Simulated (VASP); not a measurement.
# MnO (rocksalt type) (Fm-3m) in VASP: notebook

The runs below take MnO (rocksalt type) through single point, with PBE.

All numbers are computed with VASP 6.6.1; they aren't measurements. Logs are shortened: lines on timing, memory, paths and dates and some standing lists are left out, and cuts for length are marked.

**1. The cell of the first run**

The structure is cubic, space group Fm-3m (No. 225). The conventional cell has a = 4.350 Å, b = 4.350 Å, c = 4.350 Å, α = 90.00°, β = 90.00°, γ = 90.00°. Mn (site symmetry m-3m) has 6 O at 2.17 Å within 2.9 Å. O (site symmetry m-3m) has 6 Mn at 2.17 Å within 2.9 Å.

**2. Single point, PBE, collinear spin, ferromagnetic start (volume scaled by 0.9405)**

The input, INCAR:

```
ALGO = Normal
EDIFF = 1E-6
ENCUT = 520
GGA = PE
ISIF = 2
ISMEAR = -1
ISPIN = 2
LASPH = True
LCHARG = False
LMAXMIX = 4
LORBIT = 11
LREAL = False
LWAVE = False
MAGMOM = 4 0
NBANDS = 20
NELM = 150
PREC = Accurate
SIGMA = 0.05
```

The input, KPOINTS:

```
k-points
0
Gamma
  13 13 13
```

The input, POSCAR:

```
MnO
1.0
    0.0000000000      2.1747792586      2.1747792586
    2.1747792586      0.0000000000      2.1747792586
    2.1747792586      2.1747792586      0.0000000000
Mn O
1 1
Direct
    0.0000000000      0.0000000000      0.0000000000
    0.5000000000      0.5000000000      0.5000000000
```

Potentials or basis: VASP PAW PBE potentials, release 64 (Mn_pv, O).

On the command line:

```sh
> cat potpaw_PBE.64/Mn_pv/POTCAR potpaw_PBE.64/O/POTCAR > POTCAR
> mpirun -np 1 vasp_std > vasp.out
```

OUTCAR:

```text
EDIFF = 1E-6
   ENCUT = 520
   GGA = PE
   ISIF = 2
   ISMEAR = -1
   ISPIN = 2
   LASPH = True
   LORBIT = 11
   LREAL = False
   NELM = 150
   PREC = Accurate

 ion  position               nearest neighbor table
   1  0.000  0.000  0.000-   2 2.17   2 2.17   2 2.17   2 2.17   2 2.17   2 2.17
   2  0.500  0.500  0.500-   1 2.17   1 2.17   1 2.17   1 2.17   1 2.17   1 2.17

  LATTYP: Found a face centered cubic cell.
 ALAT       =     4.3495585172

  Lattice vectors:

 A1 = (   0.0000000000,   2.1747792586,   2.1747792586)
 A2 = (   2.1747792586,   0.0000000000,   2.1747792586)
 A3 = (   2.1747792586,   2.1747792586,   0.0000000000)

Analysis of symmetry for initial positions (statically):
=====================================================================
 Subroutine PRICEL returns:
 Original cell was already a primitive cell.

 Routine SETGRP: Setting up the symmetry group for a
 face centered cubic supercell.

 Subroutine GETGRP returns: Found 48 space group operations
 (whereof 48 operations were pure point group operations)
 out of a pool of 48 trial point group operations.

The static configuration has the point symmetry O_h .

Analysis of symmetry for dynamics (positions and initial velocities):
=====================================================================
 Subroutine PRICEL returns:
 Original cell was already a primitive cell.

 Routine SETGRP: Setting up the symmetry group for a
 face centered cubic supercell.

 Subroutine GETGRP returns: Found 48 space group operations
 (whereof 48 operations were pure point group operations)
 out of a pool of 48 trial point group operations.

The dynamic configuration has the point symmetry O_h .

Analysis of structural, dynamic, and magnetic symmetry:
=====================================================================
 Subroutine PRICEL returns:
 Original cell was already a primitive cell.

 Routine SETGRP: Setting up the symmetry group for a
 face centered cubic supercell.

 Subroutine GETGRP returns: Found 48 space group operations
 (whereof 48 operations were pure point group operations)
 out of a pool of 48 trial point group operations.

The overall configuration has the point symmetry O_h .

 Subroutine INISYM returns: Found 48 space group operations
 (whereof 48 operations are pure point group operations),
 and found     1 'primitive' translations

----------------------------------------------------------------------------------------

[... 113 lines left out ...]
  volume/ion in A,a.u.               =      10.29        69.41
  Fermi-wavevector in a.u.,A,eV,Ry     =   1.594291  3.012773 34.582784  2.541763
  Thomas-Fermi vector in A             =   2.692388
   LORBIT       =     11    0 simple, 1 ext, 2 COOP (PROOUT), +10 PAW based schemes
   GGA     = PE    functional components
   LHFCALC =     F    Hartree Fock is set to
   AEXX    =    0.0000 exact exchange contribution
   IVDW    =     0    specifies the selected vdW correction
   LEPSILON=     F    determine dielectric tensor
   LRPA    =     F    only Hartree local field effects (RPA)
 spin polarized calculation
  energy-cutoff  :      520.00
  volume of cell :       20.57
 maximum number of plane-waves:       564
   NGX = 11   NGY = 11   NGZ = 11

 number of electron      19.0000010 magnetization       4.5728722

 Free energy of the ion-electron system (eV)
  ---------------------------------------------------
  ext. energy  EPLUGINS =         0.00000000
  ---------------------------------------------------
  free energy    TOTEN  =       -16.37207005 eV

  energy without entropy =      -16.36279588  energy(sigma->0) =      -16.36743297

 E-fermi :   8.4391     XC(G=0): -12.2485

 val. band max:        8.4153136578   @ k =  -0.3846   0.2308   0.0000
 cond. band min:       8.4470720695   @ k =  -0.2308   0.1538   0.0000
 fundamental gap:      0.0317584117
 Fermi energy:         8.4390902568

 spin component 1

 k-point     1 :       0.0000    0.0000    0.0000
  band No.  band energies     occupation
      1     -41.9511      1.00000
      2     -41.9511      1.00000
      3     -41.9511      1.00000
      4     -12.4940      1.00000
      5       4.2928      1.00000
      6       4.2928      1.00000
[... 541 lines left out ...]
     19      31.6569      0.00000
     20      32.7405      0.00000

 [... further k-points ...]

 spin component 2

 k-point     1 :       0.0000    0.0000    0.0000
  band No.  band energies     occupation
      1     -37.4498      1.00000
      2     -37.4498      1.00000
      3     -37.4498      1.00000
      4     -12.0677      1.00000
      5       4.6629      1.00000
      6       4.6629      1.00000
[... 541 lines left out ...]
     19      32.8377      0.00000
     20      33.5172      0.00000

 [... further k-points ...]

------------------------ aborting loop because EDIFF is reached ----------------------------------------

  FORCE on cell =-STRESS in cart. coord.  units (eV):
  Direction    XX          YY          ZZ          XY          YZ          ZX
  --------------------------------------------------------------------------------------
  -------------------------------------------------------------------------------------
  Total        0.9959049      0.9959049      0.9959049      0.0000000      0.0000000      0.0000000
  in kB       77.5627001     77.5627001     77.5627001      0.0000000      0.0000000      0.0000000
  external PRESSURE =      77.5627001 kB  Pullay stress =       0.0000000 kB

 VOLUME and BASIS-vectors are now :
 -----------------------------------------------------------------------------
  energy-cutoff  :      520.00
  volume of cell :       20.57
      direct lattice vectors                 reciprocal lattice vectors
     0.000000000  2.174779259  2.174779259    -0.229908391  0.229908391  0.229908391
     2.174779259  0.000000000  2.174779259     0.229908391 -0.229908391  0.229908391
     2.174779259  2.174779259  0.000000000     0.229908391  0.229908391 -0.229908391

 POSITION                                       TOTAL-FORCE (eV/Angst)
 -----------------------------------------------------------------------------------
      0.00000      0.00000      0.00000        -0.000000      0.000000     -0.000000
      2.17478      2.17478      2.17478         0.000000     -0.000000      0.000000
 -----------------------------------------------------------------------------------
    total drift:                                0.000000     -0.000000     -0.000000

  FREE ENERGIE OF THE ION-ELECTRON SYSTEM (eV)
  ---------------------------------------------------
  free  energy   TOTEN  =       -16.3720700549 eV

  energy  without entropy=      -16.3627958807  energy(sigma->0) =      -16.36743297

 total charge

# of ion       s       p       d       tot
------------------------------------------
    1        0.213   6.198   5.018  11.429
    2        1.562   3.438   0.000   5.000
--------------------------------------------------
tot          1.775   9.635   5.018  16.429

 magnetization (x)

# of ion       s       p       d       tot
------------------------------------------
    1        0.033   0.026   4.120   4.179
    2        0.031   0.157   0.000   0.188
--------------------------------------------------
tot          0.064   0.183   4.120   4.367
```

Wall time 24 s (1 thread of Intel Xeon 6975P-C (Granite Rapids), shared host); peak memory 0.17 GiB.

What came out:

```yaml
Free_energy: -16.3721 eV
Pressure: 7.8 GPa
Net_moment: 4.57 μB per cell
Site_moments: Mn +4.18; O +0.19 μB
Valence_electrons_inside_the_program's_atomic_spheres: Mn 11.43; O 5.00
```

Caveat: the cell differs from its parent crystal (volume scaled by 0.9405); a cell with one magnetic atom can't hold antiferromagnetic order, which such compounds often take; semilocal functionals often make such compounds metallic where correlation or magnetic order opens a gap, which also shifts bond lengths.

**3. Single point, PBE, collinear spin, ferromagnetic start (volume scaled by 0.97)**

The input, INCAR:

```
SYSTEM = MnO
PREC = Accurate
ENCUT = 520
EDIFF = 1E-7
ISMEAR = -1
SIGMA = 0.05
LREAL = .False.
LASPH = .True.
NELM = 150
ALGO = Normal
ISIF = 2
LWAVE = .False.
LCHARG = .False.
ISPIN = 2
MAGMOM = 4 0
LORBIT = 11
LMAXMIX = 4
GGA = PE
NBANDS = 20
```

The input, KPOINTS:

```
Automatic mesh
0
Gamma
  13 13 13
  0 0 0
```

The input, POSCAR:

```
MnO
1.0
    0.0000000000      2.1972838340      2.1972838340
    2.1972838340      0.0000000000      2.1972838340
    2.1972838340      2.1972838340      0.0000000000
Mn O
1 1
Direct
    0.0000000000      0.0000000000      0.0000000000
    0.5000000000      0.5000000000      0.5000000000
```

Potentials or basis: VASP PAW PBE potentials, release 64 (Mn_pv, O).

On the command line:

```sh
> cat potpaw_PBE.64/Mn_pv/POTCAR potpaw_PBE.64/O/POTCAR > POTCAR
> mpirun -np 1 vasp_std > vasp.out
```

Wall time 24 s (1 thread of Intel Xeon 6975P-C (Granite Rapids), shared host); peak memory 0.18 GiB.

Results (log left out):

```yaml
Free_energy: -16.3965 eV
Pressure: 3.9 GPa
Net_moment: 4.67 μB per cell
Site_moments: Mn +4.25; O +0.20 μB
Valence_electrons_inside_the_program's_atomic_spheres: Mn 11.39; O 4.99
```

Levels at points of the mesh, in eV from the Fermi level:
Spin up:
```tsv
k point	band 8	band 9	band 10	band 11	band 12	band 13	band 14	band 15	band 16	band 17
(0.00, 0.00, 0.00)	-3.28	-3.28	-3.28	-2.73	-2.73	-0.40	14.05	16.59	16.59	16.59
```
Spin down:
```csv
k point,band 4,band 5,band 6,band 7,band 8,band 9,band 10,band 11
"(0.00, 0.00, 0.00)",-20.18,-3.58,-3.58,-3.58,0.59,0.59,0.59,0.88
```

Caveat: the cell differs from its parent crystal (volume scaled by 0.97); a cell with one magnetic atom can't hold antiferromagnetic order, which such compounds often take; semilocal functionals often make such compounds metallic where correlation or magnetic order opens a gap, which also shifts bond lengths.

**4. Single point, PBE, collinear spin, ferromagnetic start**

This run uses another cell than the first one, of 10.94 Å³/atom, 1.063 times its volume.

The input, INCAR:

```
  PREC = Accurate
  ENCUT = 520
  EDIFF = 1E-6
  ISMEAR = -1
  SIGMA = 0.05
  LREAL = F
  LASPH = T
  NELM = 150
  ALGO = Normal
  ISIF = 2
  LWAVE = F
  LCHARG = F
  ISPIN = 2
  MAGMOM = 4 0
  LORBIT = 11
  LMAXMIX = 4
  GGA = PE
  NBANDS = 20
```

The input, KPOINTS:

```
Automatic mesh
0
Gamma
  13 13 13
```

The input, POSCAR:

```
MnO
1.0
    0.0000000000      2.2197066463      2.2197066463
    2.2197066463      0.0000000000      2.2197066463
    2.2197066463      2.2197066463      0.0000000000
Mn O
1 1
Direct
    0.0000000000      0.0000000000      0.0000000000
    0.5000000000      0.5000000000      0.5000000000
```

Potentials or basis: VASP PAW PBE potentials, release 64 (Mn_pv, O).

On the command line:

```sh
> cat potpaw_PBE.64/Mn_pv/POTCAR potpaw_PBE.64/O/POTCAR > POTCAR
> mpirun -np 1 vasp_std > vasp.out
```

OUTCAR:

```text
PREC = Accurate
   ENCUT = 520
   EDIFF = 1E-6
   ISMEAR = -1
   LREAL = F
   LASPH = T
   NELM = 150
   ISIF = 2
   ISPIN = 2
   LORBIT = 11
   GGA = PE

 ion  position               nearest neighbor table
   1  0.000  0.000  0.000-   2 2.22   2 2.22   2 2.22   2 2.22   2 2.22   2 2.22
   2  0.500  0.500  0.500-   1 2.22   1 2.22   1 2.22   1 2.22   1 2.22   1 2.22

  LATTYP: Found a face centered cubic cell.
 ALAT       =     4.4394132926

  Lattice vectors:

 A1 = (   0.0000000000,   2.2197066463,   2.2197066463)
 A2 = (   2.2197066463,   0.0000000000,   2.2197066463)
 A3 = (   2.2197066463,   2.2197066463,   0.0000000000)

Analysis of symmetry for initial positions (statically):
=====================================================================
 Subroutine PRICEL returns:
 Original cell was already a primitive cell.

 Routine SETGRP: Setting up the symmetry group for a
 face centered cubic supercell.

 Subroutine GETGRP returns: Found 48 space group operations
 (whereof 48 operations were pure point group operations)
 out of a pool of 48 trial point group operations.

The static configuration has the point symmetry O_h .

Analysis of symmetry for dynamics (positions and initial velocities):
=====================================================================
 Subroutine PRICEL returns:
 Original cell was already a primitive cell.

 Routine SETGRP: Setting up the symmetry group for a
 face centered cubic supercell.

 Subroutine GETGRP returns: Found 48 space group operations
 (whereof 48 operations were pure point group operations)
 out of a pool of 48 trial point group operations.

The dynamic configuration has the point symmetry O_h .

Analysis of structural, dynamic, and magnetic symmetry:
=====================================================================
 Subroutine PRICEL returns:
 Original cell was already a primitive cell.

 Routine SETGRP: Setting up the symmetry group for a
 face centered cubic supercell.

 Subroutine GETGRP returns: Found 48 space group operations
[... 145 lines left out ...]
  ---------------------------------------------------
  free energy    TOTEN  =       -16.40556906 eV

  energy without entropy =      -16.39685568  energy(sigma->0) =      -16.40121237

 E-fermi :   7.5860     XC(G=0): -11.8899

 val. band max:        7.5688552327   @ k =  -0.3077   0.2308   0.0769
 cond. band min:       7.6025848764   @ k =   0.4615   0.0769   0.0000
 fundamental gap:      0.0337296437
 Fermi energy:         7.5859876218

 spin component 1

 k-point     1 :       0.0000    0.0000    0.0000
  band No.  band energies     occupation
      1     -42.7770      1.00000
      2     -42.7770      1.00000
      3     -42.7770      1.00000
      4     -12.7188      1.00000
      5       3.8206      1.00000
      6       3.8207      1.00000
[... 541 lines left out ...]
     19      30.0571      0.00000
     20      31.1411      0.00000

 [... further k-points ...]

 spin component 2

 k-point     1 :       0.0000    0.0000    0.0000
  band No.  band energies     occupation
      1     -38.1337      1.00000
      2     -38.1337      1.00000
      3     -38.1337      1.00000
      4     -12.2830      1.00000
      5       4.2011      1.00000
      6       4.2011      1.00000
[... 541 lines left out ...]
     19      31.2675      0.00000
     20      31.9112      0.00000

 [... further k-points ...]

------------------------ aborting loop because EDIFF is reached ----------------------------------------

  FORCE on cell =-STRESS in cart. coord.  units (eV):
  Direction    XX          YY          ZZ          XY          YZ          ZX
  --------------------------------------------------------------------------------------
  -------------------------------------------------------------------------------------
  Total        0.0240785      0.0240785      0.0240785      0.0000000      0.0000000      0.0000000
  in kB        1.7636949      1.7636949      1.7636949      0.0000000      0.0000000      0.0000000
  external PRESSURE =       1.7636949 kB  Pullay stress =       0.0000000 kB

 VOLUME and BASIS-vectors are now :
 -----------------------------------------------------------------------------
  energy-cutoff  :      520.00
  volume of cell :       21.87
      direct lattice vectors                 reciprocal lattice vectors
     0.000000000  2.219706646  2.219706646    -0.225254991  0.225254991  0.225254991
     2.219706646  0.000000000  2.219706646     0.225254991 -0.225254991  0.225254991
     2.219706646  2.219706646  0.000000000     0.225254991  0.225254991 -0.225254991

 POSITION                                       TOTAL-FORCE (eV/Angst)
 -----------------------------------------------------------------------------------
      0.00000      0.00000      0.00000         0.000000      0.000000     -0.000000
      2.21971      2.21971      2.21971         0.000000      0.000000      0.000000
 -----------------------------------------------------------------------------------
    total drift:                                0.000000     -0.000000     -0.000000

  FREE ENERGIE OF THE ION-ELECTRON SYSTEM (eV)
  ---------------------------------------------------
  free  energy   TOTEN  =       -16.4055690589 eV

  energy  without entropy=      -16.3968556788  energy(sigma->0) =      -16.40121237

 total charge

# of ion       s       p       d       tot
------------------------------------------
    1        0.204   6.177   4.978  11.359
    2        1.561   3.415   0.000   4.976
--------------------------------------------------
tot          1.765   9.592   4.978  16.335

 magnetization (x)

# of ion       s       p       d       tot
------------------------------------------
    1        0.034   0.026   4.252   4.312
    2        0.030   0.168   0.000   0.199
--------------------------------------------------
tot          0.065   0.194   4.252   4.510
```

Wall time 24 s (1 thread of Intel Xeon 6975P-C (Granite Rapids), shared host); peak memory 0.18 GiB.

What came out:

| Quantity | Value |
| --- | --- |
| Free energy | -16.4056 eV |
| Pressure | 0.2 GPa |
| Net moment | 4.74 μB per cell |
| Site moments | Mn +4.31; O +0.20 μB |
| Valence electrons inside the program's atomic spheres | Mn 11.36; O 4.98 |

Levels at points of the mesh, in eV from the Fermi level:
Spin up:
```csv
k point,band 8,band 9,band 10,band 11,band 12,band 13,band 14,band 15,band 16,band 17
"(0.00, 0.00, 0.00)",-3.21,-3.21,-3.21,-2.68,-2.68,-0.49,14.00,16.38,16.38,16.38
```
Spin down:
| k point | band 3 | band 4 | band 5 | band 6 | band 7 | band 8 | band 9 | band 10 | band 11 | band 12 |
| --- | --- | --- | --- | --- | --- | --- | --- | --- | --- | --- |
| (0.00, 0.00, 0.00) | -45.72 | -19.87 | -3.38 | -3.38 | -3.38 | 0.73 | 0.73 | 0.73 | 0.81 | 1.36 |

Caveat: a cell with one magnetic atom can't hold antiferromagnetic order, which such compounds often take; semilocal functionals often make such compounds metallic where correlation or magnetic order opens a gap, which also shifts bond lengths. With open d or f shells a metallic result of PBE can be an artefact of self-interaction; +U or a hybrid may open a gap.

**5. Single point, PBE, collinear spin, ferromagnetic start (volume scaled by 1.03)**

The input, INCAR:

```
PREC = Accurate
ENCUT = 520
EDIFF = 1E-6
ISMEAR = -1
SIGMA = 0.05
LREAL = False
LASPH = True
NELM = 150
ALGO = Normal
ISIF = 2
LWAVE = False
LCHARG = False
ISPIN = 2
MAGMOM = 4 0
LORBIT = 11
LMAXMIX = 4
GGA = PE
NBANDS = 20
```

The input, KPOINTS:

```
regular mesh
0
Gamma
  13 13 13
```

The input, POSCAR:

```
MnO
1.0
    0.0000000000      2.2416853692      2.2416853692
    2.2416853692      0.0000000000      2.2416853692
    2.2416853692      2.2416853692      0.0000000000
Mn O
1 1
Direct
    0.0000000000      0.0000000000      0.0000000000
    0.5000000000      0.5000000000      0.5000000000
```

On the command line:

```sh
> cat potpaw_PBE.64/Mn_pv/POTCAR potpaw_PBE.64/O/POTCAR > POTCAR
> mpirun -np 1 vasp_std > vasp.out
```

It took 24 s on 1 thread of Intel Xeon 6975P-C (Granite Rapids), shared host; peak memory 0.18 GiB.

The run converged. Its results:

- Free energy: -16.4014 eV
- Pressure: -2.6 GPa
- Net moment: 4.83 μB per cell
- Site moments: Mn +4.38; O +0.21 μB
- Valence electrons inside the program's atomic spheres: Mn 11.33; O 4.97

Levels at points of the mesh, in eV from the Fermi level:
Spin up:
```tsv
k point	band 8	band 9	band 10	band 11	band 12	band 13	band 14	band 15	band 16	band 17
(0.00, 0.00, 0.00)	-3.18	-3.18	-3.18	-2.67	-2.67	-0.60	13.92	16.15	16.15	16.15
```
Spin down:
```
           k point  band 3  band 4  band 5  band 6  band 7  band 8  band 9  band 10  band 11  band 12
(0.00, 0.00, 0.00)  -45.66  -19.58   -3.21   -3.21   -3.21    0.74    0.84     0.84     0.84     1.43
```

Caveat: the cell differs from its parent crystal (volume scaled by 1.03); a cell with one magnetic atom can't hold antiferromagnetic order, which such compounds often take; semilocal functionals often make such compounds metallic where correlation or magnetic order opens a gap, which also shifts bond lengths.

**6. The runs side by side**

```tsv
cell	gap on the mesh (eV)	pressure (GPa)	moment (μB)
a = 3.076 Å, angles 60.0°, 2 atoms	none	7.8	4.57
a = 3.107 Å, angles 60.0°, 2 atoms	none	3.9	4.67
a = 3.139 Å, angles 60.0°, 2 atoms	none	0.2	4.74
a = 3.170 Å, angles 60.0°, 2 atoms	none	-2.6	4.83
```

Alike in all rows: task single point; level PBE; potentials or basis VASP PAW PBE potentials, release 64 (Mn_pv, O); spin collinear, ferromagnetic start; k mesh 13 × 13 × 13; cutoff (eV) 520; smearing fermi-dirac 0.05 eV.

Caveats: a cell with one magnetic atom can't hold antiferromagnetic order, which such compounds often take; semilocal functionals often make such compounds metallic where correlation or magnetic order opens a gap, which also shifts bond lengths.

Absolute energies hang on the potentials; compare differences alone.
